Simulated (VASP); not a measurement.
# FeCo3 (P1) in VASP: single point with PBEsol

Aim: the single point of FeCo3 with PBEsol.

Everything below comes from runs of VASP 6.6.1. Logs are shortened: lines on timing, memory, paths and dates and some standing lists are left out, and cuts for length are marked.

## 1. The cell of the first run

The typed cell holds 4 atoms: a = 3.572 Å, b = 3.569 Å, c = 3.508 Å, α = 90.75°, β = 90.58°, γ = 90.88°.

## 2. Single point, PBEsol, collinear spin, ferromagnetic start

INCAR

```
PREC     = Accurate       # precision mode
ENCUT    = 520            # plane-wave cutoff, eV
EDIFF    = 1E-6           # SCF threshold, eV
ISMEAR   = 0              # smearing method
SIGMA    = 0.1            # smearing width, eV
LREAL    = False          # projectors in reciprocal space
LASPH    = True           # aspherical terms in the spheres
NELM     = 150            # most SCF steps
ALGO     = Normal         # electronic algorithm
ISIF     = 2              # what is computed and relaxed
LWAVE    = False          # write WAVECAR
LCHARG   = False          # write CHGCAR
ISPIN    = 2              # spin polarisation
MAGMOM   = 2.62 1.76 1.76 1.72 # initial moments
LORBIT   = 11             # projections on sites
LMAXMIX  = 4              # l up to which the mixer works
GGA      = PS             # functional
NBANDS   = 30             # bands
```

KPOINTS

```
Automatic mesh
0
Gamma
  6 6 6
```

POSCAR

```
FeCo3
1.0
    3.5721540735     -0.0275255438     -0.0181245131
   -0.0275255438      3.5689489459     -0.0232513138
   -0.0181245131     -0.0232513138      3.5075469810
Fe Co
1 3
Direct
    0.0260725471      0.0326027914     -0.0477834004
    0.4579454134      0.4883795985     -0.0513251958
    0.5097400828     -0.0474838799      0.5185504739
    0.0107045508      0.4478103975      0.4990532067
```

Potentials or basis: VASP PAW PBE potentials, release 64 (Fe, Co).

Run with:

```
$ cat potpaw_PBE.64/Fe/POTCAR potpaw_PBE.64/Co/POTCAR > POTCAR
$ mpirun -np 1 vasp_std > vasp.out
```

OUTCAR:

```text
PREC = Accurate
   ENCUT = 520
   EDIFF = 1E-6
   ISMEAR = 0
   LREAL = False
   LASPH = True
   NELM = 150
   ISIF = 2
   ISPIN = 2
   LORBIT = 11
   GGA = PS

 ion  position               nearest neighbor table
   1  0.026  0.033  0.952-   4 2.19   2 2.22   3 2.33   3 2.39   4 2.41   2 2.50   4 2.61   2 2.62
                             3 2.64   3 2.74   2 2.79   4 2.85
   2  0.458  0.488  0.949-   1 2.22   4 2.24   3 2.26   3 2.43   1 2.50   4 2.52   4 2.54   3 2.58
                             1 2.62   4 2.75   1 2.79   3 2.79
   3  0.510  0.953  0.519-   2 2.26   1 2.33   1 2.39   2 2.43   4 2.50   4 2.51   4 2.53   4 2.56
                             2 2.58   1 2.64   1 2.74   2 2.79
   4  0.011  0.448  0.499-   1 2.19   2 2.24   1 2.41   3 2.50   3 2.51   2 2.52   3 2.53   2 2.54
                             3 2.56   1 2.61   2 2.75   1 2.85

  LATTYP: Found a triclinic cell.
 ALAT       =     3.5691308266
 B/A-ratio  =     1.4256839276
 C/A-ratio  =     1.7270327577
 COS(alpha) =     0.0004363679
 COS(beta)  =     0.5775686228
 COS(gamma) =     0.7122176705

  Lattice vectors:

 A1 = (   0.0275255438,  -3.5689489459,   0.0232513138)
 A2 = (   3.5996796173,  -3.5964744897,   0.0051268007)
 A3 = (  -3.5627530428,  -3.5646747159,   3.5489228079)

Analysis of symmetry for initial positions (statically):
=====================================================================
 Subroutine PRICEL returns:
 Original cell was already a primitive cell.

 Routine SETGRP: Setting up the symmetry group for a
 triclinic supercell.

 Subroutine GETGRP returns: Found  1 space group operations
 (whereof  1 operations were pure point group operations)
 out of a pool of  2 trial point group operations.

The static configuration has the point symmetry C_1 .

Analysis of symmetry for dynamics (positions and initial velocities):
=====================================================================
 Subroutine PRICEL returns:
 Original cell was already a primitive cell.

 Routine SETGRP: Setting up the symmetry group for a
 triclinic supercell.

 Subroutine GETGRP returns: Found  1 space group operations
 (whereof  1 operations were pure point group operations)
 out of a pool of  2 trial point group operations.

The dynamic configuration has the point symmetry C_1 .

Analysis of structural, dynamic, and magnetic symmetry:
=====================================================================
 Subroutine PRICEL returns:
 Original cell was already a primitive cell.

 Routine SETGRP: Setting up the symmetry group for a
 triclinic supercell.

 Subroutine GETGRP returns: Found  1 space group operations
 (whereof  1 operations were pure point group operations)
 out of a pool of  2 trial point group operations.

The overall configuration has the point symmetry C_1 .

 Subroutine INISYM returns: Found  1 space group operations
 (whereof  1 operations are pure point group operations),
 and found     1 'primitive' translations

----------------------------------------------------------------------------------------

                                     Primitive cell

  volume of cell :      44.7114

  direct lattice vectors                    reciprocal lattice vectors
     3.572154074 -0.027525544 -0.018124513     0.279967257  0.002168768  0.001461049
    -0.027525544  3.568948946 -0.023251314     0.002168768  0.280223439  0.001868791
    -0.018124513 -0.023251314  3.507546981     0.001461049  0.001868791  0.285119469

  length of vectors
     3.572306101  3.569130827  3.507670872     0.279979469  0.280238063  0.285129337

  position of ions in fractional coordinates (direct lattice)
     0.026072547  0.032602791  0.952216600
     0.457945413  0.488379599  0.948674804
     0.509740083  0.952516120  0.518550474
     0.010704551  0.447810397  0.499053207

  ion indices of the primitive-cell ions
   primitive index   ion index
                 1           1
                 2           2
                 3           3
                 4           4

----------------------------------------------------------------------------------------

 KPOINTS: Automatic mesh

Automatic generation of k-mesh.
 Grid dimensions read from file:
 generate k-points for:    6    6    6

 Generating k-lattice:

  Cartesian coordinates                     Fractional coordinates (reciprocal lattice)
     0.046661209  0.000361461  0.000243508     0.166666667 -0.000000000  0.000000000
     0.000361461  0.046703907  0.000311465    -0.000000000  0.166666667 -0.000000000
     0.000243508  0.000311465  0.047519911     0.000000000  0.000000000  0.166666667

  Length of vectors
     0.046663245  0.046706344  0.047521556

  Shift w.r.t. Gamma in fractional coordinates (k-lattice)
     0.000000000  0.000000000  0.000000000

 Subroutine IBZKPT returns following result:
 ===========================================

 Found    112 irreducible k-points:

 Following reciprocal coordinates:
            Coordinates               Weight
  0.000000  0.000000  0.000000      1.000000
  0.166667  0.000000  0.000000      2.000000
  0.333333  0.000000  0.000000      2.000000
  0.500000  0.000000  0.000000      1.000000
  0.000000  0.166667  0.000000      2.000000
  0.166667  0.166667  0.000000      2.000000
[... 16 lines left out ...]
  0.333333 -0.000000  0.166667      2.000000
  0.500000  0.000000  0.166667      2.000000
 [... further k-points ...]
   k-points           NKPTS =    112   k-points in BZ     NKDIM =    112   number of bands    NBANDS=     30
   number of dos      NEDOS =    301   number of ions     NIONS =      4
   total plane-waves  NPLWV =  21952
   dimension x,y,z NGX =    28 NGY =   28 NGZ =   28
   dimension x,y,z NGXF=    56 NGYF=   56 NGZF=   56
   ions per type =               1   3
   NGX,Y,Z   is equivalent  to a cutoff of  13.03, 13.04, 13.27 a.u.
   NGXF,Y,Z  is equivalent  to a cutoff of  26.06, 26.08, 26.54 a.u.
 SYSTEM =  unknown system
   PREC   = accura    normal or accurate (medium, high low for compatibility)
   ISTART =      0    job   : 0-new  1-cont  2-samecut
   ICHARG =      2    charge: 1-file 2-atom 10-const
   ISPIN  =      2    spin polarized calculation?
   LNONCOLLINEAR =      F non collinear calculations
   LSORBIT =      F    spin-orbit coupling
   LASPH  =      T    aspherical Exc in radial PAW
   ENCUT  =  520.0 eV  38.22 Ry    6.18 a.u.   6.64  6.64  6.52*2*pi/ulx,y,z
   NELM   =    150;   NELMIN=  2; NELMDL= -5     # of ELM steps
   EDIFF  = 0.1E-05   stopping-criterion for ELM
   LREAL  =      F    real-space projection
[... 7 lines left out ...]
   TEBEG  =    0.0;   TEEND  =   0.0 temperature during run
   PSTRESS=    0.0 pullay stress
   NELECT =      35.0000    total number of electrons
   NUPDOWN=      -1.0000    fix difference up-down
   EMIN   =  10.00;   EMAX   =-10.00  energy-range for DOS
   EFERMI =   0.00;   METHOD = LEGACY
   ISMEAR =     0;   SIGMA  =   0.10  broadening in eV -4-tet -1-fermi 0-gaus
   EFERMI_NEDOS =   21; number of points for ismear=-14 and -15
   IALGO  =     38    algorithm
   IMIX   =      4    mixing-type and parameters
     AMIX     =   0.40;   BMIX     =  1.00
     AMIX_MAG =   1.60;   BMIX_MAG =  1.00
  volume/ion in A,a.u.               =      11.18        75.43
  Fermi-wavevector in a.u.,A,eV,Ry     =   1.508776  2.851174 30.972390  2.276406
  Thomas-Fermi vector in A             =   2.619186
   LORBIT       =     11    0 simple, 1 ext, 2 COOP (PROOUT), +10 PAW based schemes
   GGA     = PS    functional components
   LHFCALC =     F    Hartree Fock is set to
   AEXX    =    0.0000 exact exchange contribution
   IVDW    =     0    specifies the selected vdW correction
   LEPSILON=     F    determine dielectric tensor
   LRPA    =     F    only Hartree local field effects (RPA)
 spin polarized calculation
 Gauss-broadening in eV      SIGMA  =   0.10
  energy-cutoff  :      520.00
  volume of cell :       44.71
 maximum number of plane-waves:      1222
 NGX is ok and might be reduce to    28
   NGX = 13   NGY = 13   NGZ = 13

 number of electron      34.9999987 magnetization       6.9741164

 Free energy of the ion-electron system (eV)
  ---------------------------------------------------
  ext. energy  EPLUGINS =         0.00000000
  ---------------------------------------------------
  free energy    TOTEN  =       -31.11089921 eV

  energy without entropy =      -31.08556947  energy(sigma->0) =      -31.09823434

 E-fermi :   8.7083     XC(G=0): -13.3421

 val. band max:        8.7077206190   @ k =  -0.0000   0.5000   0.3333
 cond. band min:       8.7083655576   @ k =   0.5000  -0.1667   0.3333
 fundamental gap:      0.0006449386
 Fermi energy:         8.7082899322

 spin component 1

 k-point     1 :       0.0000    0.0000    0.0000
  band No.  band energies     occupation
      1      -0.0259      1.00000
      2       3.4988      1.00000
      3       3.6017      1.00000
      4       3.7584      1.00000
      5       4.0774      1.00000
      6       4.2868      1.00000
[... 21 lines left out ...]
     28      23.1440      0.00000
     29      23.5338      0.00000

 k-point     2 :       0.1667    0.0000    0.0000
  band No.  band energies     occupation
      1       0.3289      1.00000
      2       3.6010      1.00000
      3       3.7422      1.00000
      4       3.9061      1.00000
      5       4.1729      1.00000
      6       4.3812      1.00000
[... 696 lines left out ...]
 k-point    24 :       0.5000    0.0000    0.1667
  band No.  band energies     occupation
      1       2.8788      1.00000
      2       3.1048      1.00000
      3       4.4746      1.00000
      4       4.5783      1.00000
      5       4.7173      1.00000
      6       5.0542      1.00000
[... 21 lines left out ...]
     28      19.8544      0.00000
     29      22.3878      0.00000

 [... further k-points ...]

 spin component 2

 k-point     1 :       0.0000    0.0000    0.0000
  band No.  band energies     occupation
      1       0.1213      1.00000
      2       4.7703      1.00000
      3       4.8811      1.00000
      4       4.9031      1.00000
      5       5.4342      1.00000
      6       5.5972      1.00000
[... 21 lines left out ...]
     28      23.4143      0.00000
     29      23.8291      0.00000

 k-point     2 :       0.1667    0.0000    0.0000
  band No.  band energies     occupation
      1       0.4777      1.00000
      2       4.7757      1.00000
      3       5.0585      1.00000
      4       5.0696      1.00000
      5       5.5219      1.00000
      6       5.6934      1.00000
[... 696 lines left out ...]
 k-point    24 :       0.5000    0.0000    0.1667
  band No.  band energies     occupation
      1       3.1404      1.00000
      2       3.4252      1.00000
      3       5.8600      1.00000
      4       5.9262      1.00000
      5       6.0198      1.00000
      6       6.3753      1.00000
[... 21 lines left out ...]
     28      20.5673      0.00000
     29      22.8656      0.00000

 [... further k-points ...]

 [bands above 29 left out]

------------------------ aborting loop because EDIFF is reached ----------------------------------------

  FORCE on cell =-STRESS in cart. coord.  units (eV):
  Direction    XX          YY          ZZ          XY          YZ          ZX
  --------------------------------------------------------------------------------------
  -------------------------------------------------------------------------------------
  Total       -0.6008696     -0.1636357     -0.1096995      1.0786682     -0.9410820      0.7256274
  in kB      -21.5314360     -5.8636885     -3.9309507     38.6527715    -33.7225351     26.0019798
  external PRESSURE =     -10.4420250 kB  Pullay stress =       0.0000000 kB

 VOLUME and BASIS-vectors are now :
 -----------------------------------------------------------------------------
  energy-cutoff  :      520.00
  volume of cell :       44.71
      direct lattice vectors                 reciprocal lattice vectors
     3.572154074 -0.027525544 -0.018124513     0.279967257  0.002168768  0.001461049
    -0.027525544  3.568948946 -0.023251314     0.002168768  0.280223439  0.001868791
    -0.018124513 -0.023251314  3.507546981     0.001461049  0.001868791  0.285119469

 POSITION                                       TOTAL-FORCE (eV/Angst)
 -----------------------------------------------------------------------------------
      0.07498      0.09350      3.33871        -1.226963     -2.009458      1.761147
      1.60521      1.70834      3.30787         1.908906      0.240975      1.659801
      1.78525      3.37339      1.78745         0.226162      0.361040     -1.738794
      0.01687      1.58631      1.73985        -0.908104      1.407444     -1.682154
 -----------------------------------------------------------------------------------
    total drift:                                0.000535     -0.000709      0.000193

  FREE ENERGIE OF THE ION-ELECTRON SYSTEM (eV)
  ---------------------------------------------------
  free  energy   TOTEN  =       -31.1108992144 eV

  energy  without entropy=      -31.0855694745  energy(sigma->0) =      -31.09823434

 total charge

# of ion       s       p       d       tot
------------------------------------------
    1        0.512   0.550   6.280   7.342
    2        0.512   0.537   7.304   8.352
    3        0.496   0.517   7.283   8.295
    4        0.507   0.531   7.304   8.342
--------------------------------------------------
tot          2.027   2.134  28.171  32.332

 magnetization (x)

# of ion       s       p       d       tot
------------------------------------------
    1       -0.008  -0.031   2.451   2.412
    2       -0.020  -0.043   1.583   1.521
    3       -0.019  -0.043   1.588   1.526
    4       -0.019  -0.044   1.560   1.497
--------------------------------------------------
tot         -0.066  -0.160   7.182   6.956
```

Run time: 3.6 min. Hardware: 1 thread of Intel Xeon Platinum 8559C (Emerald Rapids), shared host; peak memory 0.33 GiB.

Results:

* Free energy: -31.1109 eV
* Pressure: -1.0 GPa
* Largest force: 2.940 eV/Å
* Band gap on the k mesh: zero (filled and empty bands overlap)
* Net moment: 6.97 μB per cell
* Site moments: Fe +2.41; Co +1.52, +1.53, +1.50 μB
* Valence electrons inside the program's atomic spheres: Fe 7.34; Co 8.35, 8.29, 8.34

Forces in eV/Å, atoms in the order of the input:
```
Fe  -1.227 -2.009  1.761
Co   1.909  0.241  1.660
Co   0.226  0.361 -1.739
Co  -0.908  1.407 -1.682
```

Caveat: the PAW data sets were made with another functional, which shifts forces and pressure a little.
